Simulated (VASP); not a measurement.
Wanted: the native input for a VASP 6.6.1 run.

```
Task                   : relaxation of cell and atoms
Functional             : r2SCAN
Potentials or basis    : VASP PAW PBE potentials, release 64 (Ti_sv, H)
Cutoff                 : 600 eV
k mesh                 : 18 × 18 × 18
Occupations            : gaussian, width 0.1 eV
Spin                   : no spin polarisation
Target pressure        : 1 GPa
Dipole correction      : no
Further INCAR settings : ALGO = Normal; EDIFF = 1e-07; IBRION = 2; EDIFFG = -0.008; NSW = 70; ISIF = 3
```

Crystal: TiH.

```
Ti H
1.0
     0.00000    2.08013    2.08013
     2.08013    0.00000    2.08013
     2.08013    2.08013    0.00000
Ti H
1 1
Direct
  0.00000 0.00000 0.00000
  0.50000 0.50000 0.50000
```

One way to write it, as run:

POSCAR

```
TiH
1.0
    0.0000000000      2.0801299613      2.0801299613
    2.0801299613      0.0000000000      2.0801299613
    2.0801299613      2.0801299613      0.0000000000
Ti H
1 1
Direct
    0.0000000000      0.0000000000      0.0000000000
    0.5000000000      0.5000000000      0.5000000000
```

INCAR.step1

```
SYSTEM = TiH
PREC     = Accurate       ! precision mode
ENCUT    = 600            ! plane-wave cutoff, eV
ISMEAR   = 0              ! smearing method
SIGMA    = 0.1            ! smearing width, eV
LREAL    = .False.        ! projectors in reciprocal space
LASPH    = .True.         ! aspherical terms in the spheres
NELM     = 80             ! most SCF steps
GGA      = PE             ! functional
ALGO     = Normal         ! electronic algorithm
EDIFF    = 1E-4           ! SCF threshold, eV
LWAVE    = .True.         ! write WAVECAR
LCHARG   = .False.        ! write CHGCAR
```

INCAR.step2

```
SYSTEM = TiH
PREC     = Accurate       ! precision mode
ENCUT    = 600            ! plane-wave cutoff, eV
EDIFF    = 1E-7           ! SCF threshold, eV
ISMEAR   = 0              ! smearing method
SIGMA    = 0.1            ! smearing width, eV
LREAL    = .False.        ! projectors in reciprocal space
LASPH    = .True.         ! aspherical terms in the spheres
NELM     = 80             ! most SCF steps
ALGO     = Normal         ! electronic algorithm
ISIF     = 3              ! what is computed and relaxed
LWAVE    = .False.        ! write WAVECAR
LCHARG   = .False.        ! write CHGCAR
METAGGA  = R2SCAN         ! meta-GGA
LMIXTAU  = .True.       
IBRION   = 2              ! ionic algorithm
NSW      = 70             ! ionic steps
EDIFFG   = -0.008         ! ionic threshold
PSTRESS  = 10.0         
ISTART   = 1
```

KPOINTS

```
regular mesh
0
Gamma
  18 18 18
  0 0 0
```

Potentials or basis: VASP PAW PBE potentials, release 64 (Ti_sv, H).

The run is started by

```console
$ cat potpaw_PBE.64/Ti_sv/POTCAR potpaw_PBE.64/H/POTCAR > POTCAR
$ cp INCAR.step1 INCAR
$ mpirun -np 1 vasp_std > vasp.out
$ cp INCAR.step2 INCAR
$ mpirun -np 1 vasp_std > vasp.out
```

It gave:

The relaxed volume is 9.07 Å³/atom. The relaxed cell is a = 2.949 Å, b = 2.949 Å, c = 2.949 Å, α = 60.00°, β = 60.00°, γ = 60.00°. The space group after relaxing (to 0.1 Å) is Fm-3m (No. 225) and the energy change on relaxing (the run minimises the enthalpy) is -0.7 meV/atom. The ionic steps are 3. The pressure after relaxing is 1.0 GPa and the band gap on the k mesh is zero (an odd number of electrons rules out a gap without spin polarisation).

Caveat: the cell is relaxed towards a set pressure, so the run minimises the enthalpy, not the energy; the PAW data sets were made with another functional, which shifts forces and pressure a little; an odd number of electrons without spin polarisation forces a metal; a magnetic or distorted state may lie lower.

Wall time 3.2 min on 1 thread of Intel(R) Xeon(R) 6975P-C (Granite Rapids) (shared host), peak memory 0.19 GiB.
